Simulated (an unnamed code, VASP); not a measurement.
## C in VASP and in the unnamed code

```
C
1.0
    -2.11730   -1.22243    0.01160
     1.39167    0.00000   -3.33730
     4.82936   -9.16826    1.08344
C
10
Direct
  0.79993 0.12208 0.06668
  0.29993 0.18874 0.26668
  0.79993 0.25541 0.46668
  0.29993 0.32208 0.66668
  0.79993 0.38874 0.86668
  0.30007 0.41126 0.93332
  0.30007 0.14459 0.13332
  0.80007 0.21126 0.33332
  0.30007 0.27792 0.53332
  0.80007 0.34459 0.73332
```

Alike in both runs: task single point; functional LDA; k mesh 11 × 8 × 3; occupations gaussian, width 0.05 eV; no spin polarisation.

```csv
,VASP,unnamed code
version,VASP 6.6.1,unnamed code
potentials or method,"VASP PAW LDA potentials, release 64 (C)","scalar-relativistic, plane waves, PAW"
plane-wave cutoff (eV),600,420
valence electrons in the cell,40,40
```

```tsv
	VASP	unnamed code	unnamed code less VASP
gap on the k mesh at the Fermi level (eV)	none	none	-
pressure (GPa)	0.5	0.2	-0.31
traceless stress, the component that is largest in VASP (GPa)	18.34	18.05	-0.286
rms of the force components (eV/Å)	1.484	1.489	+0.0043
```

LDA's correlation is that of Perdew and Zunger in VASP and of Perdew and Wang (1992) in the unnamed code. Atom by atom the forces differ by 0.013 eV/Å (rms over components). A gap of «none» marks a metal or a gap that the smearing closes.

Time and hardware:

|  | VASP | unnamed code |
| --- | --- | --- |
| wall time | not given | 26 s |
| run on | 1 core | 2 threads |
| processor | virtual AMD Turin | Intel Xeon at 2.5 GHz (Skylake/Cascade Lake) |
| launch command | `mpirun -np 1 vasp_std > vasp.out` | `dft run input.yaml --threads 2 --pin off --max-ram 5120MiB --backend cpu --events-out ev --progress --plain --runs-dir out` |

Each run was timed once on a host shared with other jobs, which can slow it. A run may also have computed things that aren't shown. The unnamed code was a development build.
